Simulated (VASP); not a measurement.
Pd:

```
Pd
1.0
     0.00000    1.94500    1.94500
     1.94500    0.00000    1.94500
     1.94500    1.94500    0.00000
Pd
1
Direct
  0.00000 0.00000 0.00000
```

| Quantity | Value |
| --- | --- |
| Program | VASP 6.6.1 |
| Task | relaxation of cell and atoms |
| Functional | PBE |
| Potentials or basis | VASP PAW PBE potentials, release 64 (Pd) |
| Cutoff | 500 eV |
| k mesh | 56 × 56 × 56 |
| Occupations | gaussian, width 0.1 eV |
| Spin | no spin polarisation |

At the start: pressure 7.3 GPa; volume 14.72 Å³/atom.

How do energy, volume and symmetry change on relaxing?

Over 16 steps the energy falls by 12.8 meV/atom and the volume is 15.30 Å³/atom (+4.0 %); space group Fm-3m (No. 225, to 0.1 Å) before and after.

Step by step:
| step | energy change (eV) | largest force (eV/Å) | pressure (GPa) | volume (Å³) |
| --- | --- | --- | --- | --- |
| 1 | 0.0000 | 0.0000 | 7.29 | 14.72 |
| 2 | 0.0109 | 0.0000 | -8.05 | 16.19 |
| 3 | -0.0128 | 0.0000 | -0.07 | 15.31 |
| 4 | -0.0128 | 0.0000 | 0.05 | 15.30 |
| 5 | -0.0128 | 0.0000 | 0.05 | 15.30 |
| 6 | -0.0128 | 0.0000 | 0.05 | 15.30 |
| 7 | -0.0128 | 0.0000 | 0.05 | 15.30 |
| 8 | -0.0128 | 0.0000 | 0.05 | 15.30 |
| 9 | -0.0128 | 0.0000 | 0.05 | 15.30 |
| 10 | -0.0128 | 0.0000 | 0.05 | 15.30 |
| 11 | -0.0128 | 0.0000 | 0.05 | 15.30 |
| 12 | -0.0128 | 0.0000 | 0.05 | 15.30 |
| 13 | -0.0128 | 0.0000 | 0.05 | 15.30 |
| 14 | -0.0128 | 0.0000 | 0.04 | 15.30 |
| 15 | -0.0128 | 0.0000 | 0.04 | 15.30 |
| 16 | -0.0128 | 0.0000 | 0.03 | 15.30 |

Final structure:
```xyz
1
Lattice="0.0000 1.9704 1.9704 1.9704 0.0000 1.9704 1.9704 1.9704 0.0000" Properties=species:S:1:pos:R:3 pbc="T T T"
Pd    0.0000    0.0000    0.0000
```

Cost: the PBE cell relaxation behind this took 54 min (wall time) on one MPI rank of virtual AMD Turin. The command was `mpirun -np 1 vasp_std > vasp.out`. The host was shared, so the time is rough.
